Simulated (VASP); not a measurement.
# Ca (I4/mmm) in VASP: notebook

The runs below take Ca through single point, with PBEsol.

Program: VASP 6.6.1. These are calculated values, not measurements. Logs are shortened: lines on timing, memory, paths and dates and some standing lists are left out, and cuts for length are marked.

### Step 1. The cell of the first run

The structure is tetragonal, space group I4/mmm (No. 139). The conventional cell has a = 4.450 Å, b = 4.450 Å, c = 4.540 Å, α = 90.00°, β = 90.00°, γ = 90.00°. Within 5.1 Å of Ca (site symmetry 4/mmm) lie 14 Ca at 3.88 to 4.54 Å.

### Step 2. Single point, PBEsol

INCAR reads:

```
  PREC = Accurate
  ENCUT = 500
  EDIFF = 1E-6
  ISMEAR = 1
  SIGMA = 0.1
  LREAL = False
  LASPH = True
  NELM = 120
  ALGO = Normal
  ISIF = 2
  LWAVE = False
  LCHARG = False
  GGA = PS
  NBANDS = 11
  GGA_COMPAT = False
```

KPOINTS reads:

```
regular mesh
0
Gamma
  11 11 11
```

POSCAR reads:

```
Ca
1.0
   -2.2250666667      2.2250666667      2.2701680104
    2.2250666667     -2.2250666667      2.2701680104
    2.2250666667      2.2250666667     -2.2701680104
Ca
1
Direct
    0.0000000000      0.0000000000      0.0000000000
```

Potentials or basis: VASP PAW PBE potentials, release 64 (Ca_sv).

Run with:

```console
cat potpaw_PBE.64/Ca_sv/POTCAR > POTCAR
mpirun -np 1 vasp_std > vasp.out
```

OUTCAR:

```text
PREC = Accurate
   ENCUT = 500
   EDIFF = 1E-6
   ISMEAR = 1
   LREAL = False
   LASPH = True
   NELM = 120
   ISIF = 2
   GGA = PS

 ion  position               nearest neighbor table
   1  0.000  0.000  0.000-

  LATTYP: Found a body centered tetragonal cell.
 ALAT       =     4.4501333334
 C/A-ratio  =     1.0202696595

  Lattice vectors:

 A1 = (  -2.2250666667,   2.2250666667,   2.2701680104)
 A2 = (   2.2250666667,  -2.2250666667,   2.2701680104)
 A3 = (   2.2250666667,   2.2250666667,  -2.2701680104)

Analysis of symmetry for initial positions (statically):
=====================================================================
 Subroutine PRICEL returns:
 Original cell was already a primitive cell.

 Routine SETGRP: Setting up the symmetry group for a
 body centered tetragonal supercell.

 Subroutine GETGRP returns: Found 16 space group operations
 (whereof 16 operations were pure point group operations)
 out of a pool of 16 trial point group operations.

The static configuration has the point symmetry D_4h.

Analysis of symmetry for dynamics (positions and initial velocities):
=====================================================================
 Subroutine PRICEL returns:
 Original cell was already a primitive cell.

 Routine SETGRP: Setting up the symmetry group for a
 body centered tetragonal supercell.

 Subroutine GETGRP returns: Found 16 space group operations
 (whereof 16 operations were pure point group operations)
 out of a pool of 16 trial point group operations.

The dynamic configuration has the point symmetry D_4h.

 Subroutine INISYM returns: Found 16 space group operations
 (whereof 16 operations are pure point group operations),
 and found     1 'primitive' translations

----------------------------------------------------------------------------------------

                                     Primitive cell

  volume of cell :      44.9577

  direct lattice vectors                    reciprocal lattice vectors
    -2.225066667  2.225066667  2.270168010     0.000000000  0.224712368  0.220248016
     2.225066667 -2.225066667  2.270168010     0.224712368  0.000000000  0.220248016
     2.225066667  2.225066667 -2.270168010     0.224712368  0.224712368  0.000000000

  length of vectors
     3.880142541  3.880142541  3.880142541     0.314650341  0.314650341  0.317791279

  position of ions in fractional coordinates (direct lattice)
     0.000000000  0.000000000  0.000000000

  ion indices of the primitive-cell ions
   primitive index   ion index
                 1           1

----------------------------------------------------------------------------------------

 KPOINTS: regular mesh

Automatic generation of k-mesh.
 Grid dimensions read from file:
 generate k-points for:   11   11   11

 Generating k-lattice:

  Cartesian coordinates                     Fractional coordinates (reciprocal lattice)
     0.000000000  0.020428397  0.020022547     0.090909091 -0.000000000  0.000000000
     0.020428397  0.000000000  0.020022547    -0.000000000  0.090909091  0.000000000
     0.020428397  0.020428397  0.000000000     0.000000000  0.000000000  0.090909091

  Length of vectors
     0.028604576  0.028604576  0.028890116

  Shift w.r.t. Gamma in fractional coordinates (k-lattice)
     0.000000000  0.000000000  0.000000000

 Subroutine IBZKPT returns following result:
 ===========================================

 Found    126 irreducible k-points:

 Following reciprocal coordinates:
            Coordinates               Weight
  0.000000  0.000000  0.000000      1.000000
  0.090909  0.000000  0.000000      8.000000
  0.181818  0.000000 -0.000000      8.000000
  0.272727  0.000000  0.000000      8.000000
  0.363636  0.000000 -0.000000      8.000000
  0.454545  0.000000 -0.000000      8.000000
[... 16 lines left out ...]
 -0.272727  0.181818  0.000000     16.000000
 -0.181818  0.181818  0.000000      4.000000
 [... further k-points ...]
   k-points           NKPTS =    126   k-points in BZ     NKDIM =    126   number of bands    NBANDS=     11
   number of dos      NEDOS =    301   number of ions     NIONS =      1
   total plane-waves  NPLWV =  21952
   dimension x,y,z NGX =    28 NGY =   28 NGZ =   28
   dimension x,y,z NGXF=    56 NGYF=   56 NGZF=   56
   ions per type =               1
   NGX,Y,Z   is equivalent  to a cutoff of  12.00, 12.00, 12.00 a.u.
   NGXF,Y,Z  is equivalent  to a cutoff of  23.99, 23.99, 23.99 a.u.
 SYSTEM =  unknown system
   PREC   = accura    normal or accurate (medium, high low for compatibility)
   ISTART =      0    job   : 0-new  1-cont  2-samecut
   ICHARG =      2    charge: 1-file 2-atom 10-const
   ISPIN  =      1    spin polarized calculation?
   LNONCOLLINEAR =      F non collinear calculations
   LSORBIT =      F    spin-orbit coupling
   LASPH  =      T    aspherical Exc in radial PAW
   ENCUT  =  500.0 eV  36.75 Ry    6.06 a.u.   7.07  7.07  7.07*2*pi/ulx,y,z
   NELM   =    120;   NELMIN=  2; NELMDL= -5     # of ELM steps
   EDIFF  = 0.1E-05   stopping-criterion for ELM
   LREAL  =      F    real-space projection
   EDIFFG = 0.1E-04   stopping-criterion for IOM
   NSW    =      0    number of steps for IOM
   IBRION =     -1    ionic relax: 0-MD 1-quasi-New 2-CG
   NFREE  =      0    steps in history (QN), initial steepest desc. (CG)
   ISIF   =      2    stress and relaxation
   ISYM   =      2    0-nonsym 1-usesym 2-fastsym
   POTIM  = 0.5000    time-step for ionic-motion
   TEBEG  =    0.0;   TEEND  =   0.0 temperature during run
   PSTRESS=    0.0 pullay stress
   NELECT =      10.0000    total number of electrons
   NUPDOWN=      -1.0000    fix difference up-down
   EMIN   =  10.00;   EMAX   =-10.00  energy-range for DOS
   EFERMI =   0.00;   METHOD = LEGACY
   ISMEAR =     1;   SIGMA  =   0.10  broadening in eV -4-tet -1-fermi 0-gaus
   EFERMI_NEDOS =   21; number of points for ismear=-14 and -15
   IALGO  =     38    algorithm
   IMIX   =      4    mixing-type and parameters
     AMIX     =   0.40;   BMIX     =  1.00
     AMIX_MAG =   1.60;   BMIX_MAG =  1.00
  volume/ion in A,a.u.               =      44.96       303.39
  Fermi-wavevector in a.u.,A,eV,Ry     =   0.991913  1.874443 13.386649  0.983891
  Thomas-Fermi vector in A             =   2.123688
   LORBIT       =      0    0 simple, 1 ext, 2 COOP (PROOUT), +10 PAW based schemes
   GGA     = PS    functional components
   LHFCALC =     F    Hartree Fock is set to
   AEXX    =    0.0000 exact exchange contribution
   IVDW    =     0    specifies the selected vdW correction
   LEPSILON=     F    determine dielectric tensor
   LRPA    =     F    only Hartree local field effects (RPA)
 non-spin polarized calculation
 Methfessel and Paxton  Order N= 1 SIGMA  =   0.10
  energy-cutoff  :      500.00
  volume of cell :       44.96
 maximum number of plane-waves:      1156
   NGX = 15   NGY = 15   NGZ = 15

 number of electron      10.0000000 magnetization

 number of electron       9.9999998 magnetization

 Free energy of the ion-electron system (eV)
  ---------------------------------------------------
  ext. energy  EPLUGINS =         0.00000000
  ---------------------------------------------------
  free energy    TOTEN  =        -2.09473938 eV

  energy without entropy =       -2.09468212  energy(sigma->0) =       -2.09472030

 E-fermi :   1.6956     XC(G=0):  -7.6124

 val. band max:        1.6878485115   @ k =  -0.2727  -0.4545   0.1818
 cond. band min:       1.7065187605   @ k =   0.3636   0.1818   0.0909
 fundamental gap:      0.0186702490
 Fermi energy:         1.6955745189

 k-point     1 :       0.0000    0.0000    0.0000
  band No.  band energies     occupation
      1     -40.3462      2.00000
      2     -21.3434      2.00000
      3     -21.3434      2.00000
      4     -21.3408      2.00000
      5      -2.2653      2.00000
      6       3.8587      0.00000
      7       3.8587      0.00000
      8       3.9423      0.00000
      9       4.8316      0.00000
     10       4.9360      0.00000
     11      11.4701      0.00000

 k-point     2 :       0.0909    0.0000    0.0000
  band No.  band energies     occupation
      1     -40.3453      2.00000
      2     -21.3514      2.00000
      3     -21.3464      2.00000
      4     -21.3418      2.00000
      5      -2.1243      2.00000
      6       3.8038      0.00000
      7       3.8105      0.00000
      8       4.0123      0.00000
      9       4.7518      0.00000
     10       4.9209      0.00000
     11      11.2997      0.00000

 k-point     3 :       0.1818    0.0000   -0.0000
  band No.  band energies     occupation
      1     -40.3430      2.00000
      2     -21.3756      2.00000
      3     -21.3545      2.00000
      4     -21.3418      2.00000
      5      -1.7119      2.00000
      6       3.5398     -0.00000
      7       3.6092     -0.00000
      8       4.3092      0.00000
      9       4.6559      0.00000
     10       4.9259      0.00000
     11      10.1700      0.00000

 k-point     4 :       0.2727    0.0000    0.0000
  band No.  band energies     occupation
      1     -40.3398      2.00000
      2     -21.4072      2.00000
      3     -21.3651      2.00000
      4     -21.3416      2.00000
      5      -1.0622      2.00000
      6       3.0390     -0.00000
      7       3.3642     -0.00000
      8       4.6958      0.00000
      9       4.7760      0.00000
     10       4.9697      0.00000
     11       8.6593      0.00000

 k-point     5 :       0.3636    0.0000   -0.0000
  band No.  band energies     occupation
      1     -40.3370      2.00000
      2     -21.4360      2.00000
      3     -21.3748      2.00000
      4     -21.3414      2.00000
      5      -0.2424      2.00000
      6       2.4309     -0.00000
      7       3.1588     -0.00000
      8       4.7538      0.00000
      9       5.0480      0.00000
     10       5.3256      0.00000
     11       7.4167      0.00000
[... 211 lines left out ...]
 k-point    21 :      -0.4545    0.1818    0.0000
  band No.  band energies     occupation
      1     -40.3358      2.00000
      2     -21.4340      2.00000
      3     -21.3816      2.00000
      4     -21.3517      2.00000
      5       0.1323      2.00000
      6       2.4250     -0.00000
      7       2.9447     -0.00000
      8       4.6817      0.00000
      9       5.1132      0.00000
     10       5.5546      0.00000
     11       7.1597      0.00000

 k-point    22 :      -0.3636    0.1818    0.0000
  band No.  band energies     occupation
      1     -40.3382      2.00000
      2     -21.4171      2.00000
      3     -21.3677      2.00000
      4     -21.3505      2.00000
      5      -0.6669      2.00000
      6       2.9071     -0.00000
      7       3.1508     -0.00000
      8       4.6150      0.00000
      9       5.0230      0.00000
     10       5.0984      0.00000
     11       8.3999      0.00000

 k-point    23 :      -0.2727    0.1818    0.0000
  band No.  band energies     occupation
      1     -40.3409      2.00000
      2     -21.3957      2.00000
      3     -21.3576      2.00000
      4     -21.3468      2.00000
      5      -1.2987      2.00000
      6       3.3099     -0.00000
      7       3.3753     -0.00000
      8       4.5651      0.00000
      9       4.6539      0.00000
     10       4.9919      0.00000
     11       9.5541      0.00000

 k-point    24 :      -0.1818    0.1818    0.0000
  band No.  band energies     occupation
      1     -40.3429      2.00000
      2     -21.3767      2.00000
      3     -21.3525      2.00000
      4     -21.3436      2.00000
      5      -1.7007      2.00000
      6       3.5447     -0.00000
      7       3.6028     -0.00000
      8       4.2710      0.00000
      9       4.7432      0.00000
     10       4.8722      0.00000
     11      10.3427      0.00000

 [... further k-points ...]

------------------------ aborting loop because EDIFF is reached ----------------------------------------

  FORCE on cell =-STRESS in cart. coord.  units (eV):
  Direction    XX          YY          ZZ          XY          YZ          ZX
  --------------------------------------------------------------------------------------
  -------------------------------------------------------------------------------------
  Total       -0.4371298     -0.4371298     -0.4208385      0.0000000      0.0000000      0.0000000
  in kB      -15.5781885    -15.5781885    -14.9976066      0.0000000      0.0000000      0.0000000
  external PRESSURE =     -15.3846612 kB  Pullay stress =       0.0000000 kB

 VOLUME and BASIS-vectors are now :
 -----------------------------------------------------------------------------
  energy-cutoff  :      500.00
  volume of cell :       44.96
      direct lattice vectors                 reciprocal lattice vectors
    -2.225066667  2.225066667  2.270168010     0.000000000  0.224712368  0.220248016
     2.225066667 -2.225066667  2.270168010     0.224712368  0.000000000  0.220248016
     2.225066667  2.225066667 -2.270168010     0.224712368  0.224712368  0.000000000

 POSITION                                       TOTAL-FORCE (eV/Angst)
 -----------------------------------------------------------------------------------
      0.00000      0.00000      0.00000         0.000000     -0.000000      0.000000
 -----------------------------------------------------------------------------------
    total drift:                               -0.000000     -0.000000     -0.000000

  FREE ENERGIE OF THE ION-ELECTRON SYSTEM (eV)
  ---------------------------------------------------
  free  energy   TOTEN  =        -2.0947393848 eV

  energy  without entropy=       -2.0946821178  energy(sigma->0) =       -2.09472030
```

Wall time 34 s (1 thread of Intel Xeon (Emerald Rapids), shared host); peak memory 0.19 GiB.

What came out:

```
Free energy            : -2.0947 eV
Pressure               : -1.5 GPa
Band gap on the k mesh : zero (bands 5 and 6 overlap by 0.32 eV)
```

Caveat: the PAW data sets were made with another functional, which shifts forces and pressure a little.

[end of part 1 of 2]
